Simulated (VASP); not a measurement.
Set up this calculation in VASP 6.6.1, as the native input.

```yaml
Task: relaxation of cell and atoms
Functional: PBE
Potentials_or_basis: VASP PAW PBE potentials, release 64 (Li_sv, Si, C)
Cutoff: 600 eV
k_mesh: 6 × 6 × 4
Occupations: gaussian, width 0.1 eV
Spin: no spin polarisation
Dipole_correction: no
Further_INCAR_settings: ALGO = Normal; EDIFF = 1e-06; IBRION = 2; EDIFFG = -0.04; NSW = 90; ISIF = 3
```

The structure of LiSiC lies in POSCAR:

```
LiSiC
1.0
    1.7647918700     -4.5693697700      0.0000000000
    1.7647918700      4.5693697700      0.0000000000
    0.0000000000      0.0000000000      5.0476901300
Li Si C
2 2 2
Direct
    0.6946472700      0.3053527300      0.7500000000
    0.3053527300      0.6946472700      0.2500000000
    0.0000000000      0.0000000000      0.5000000000
    0.0000000000      0.0000000000      0.0000000000
    0.4004081500      0.5995918500      0.7500000000
    0.5995918500      0.4004081500      0.2500000000
```

The cell was built from a structure type or drawn by symmetry, and may not be a known phase.

These files were run (other wordings do the same):

INCAR

```
PREC     = Accurate       # precision mode
ENCUT    = 600            # plane-wave cutoff, eV
EDIFF    = 1E-6           # SCF threshold, eV
ISMEAR   = 0              # smearing method
SIGMA    = 0.1            # smearing width, eV
LREAL    = F              # projectors in reciprocal space
LASPH    = T              # aspherical terms in the spheres
NELM     = 100            # most SCF steps
ALGO     = Normal         # electronic algorithm
ISIF     = 3              # what is computed and relaxed
LWAVE    = F              # write WAVECAR
LCHARG   = F              # write CHGCAR
GGA      = PE             # functional
IBRION   = 2              # ionic algorithm
NSW      = 90             # ionic steps
EDIFFG   = -0.04          # ionic threshold
```

KPOINTS

```
regular mesh
0
Gamma
  6 6 4
```

Potentials or basis: VASP PAW PBE potentials, release 64 (Li_sv, Si, C).

Launch:

```console
$ cat potpaw_PBE.64/Li_sv/POTCAR potpaw_PBE.64/Si/POTCAR potpaw_PBE.64/C/POTCAR > POTCAR
$ mpirun -np 1 vasp_std > vasp.out
```

Results of the run:

| Quantity | Value |
| --- | --- |
| Relaxed volume | 10.46 Å³/atom |
| Relaxed cell | a = 4.640 Å, b = 4.640 Å, c = 4.943 Å, α = 90.00°, β = 90.00°, γ = 143.88° |
| Space group after relaxing (to 0.1 Å) | Cmcm (No. 63) |
| Energy gained by relaxing | 483.6 meV/atom |
| Ionic steps | 11 |
| Pressure after relaxing | 0.2 GPa |
| Largest force after relaxing | 0.022 eV/Å |
| Band gap on the k mesh | zero (bands 11 and 12 overlap by 3.08 eV) |

Caveat: the cutoff is under 1.25 times the usual one of these potentials, so pressure, stress and relaxed cells hold a basis-set (Pulay) error; the volume moved by over 15 % at a fixed basis, so the end points are rough.

Run time: 4.1 min on 1 thread of Intel(R) Xeon(R) 6975P-C (Granite Rapids), on a shared host, peak memory 0.28 GiB.
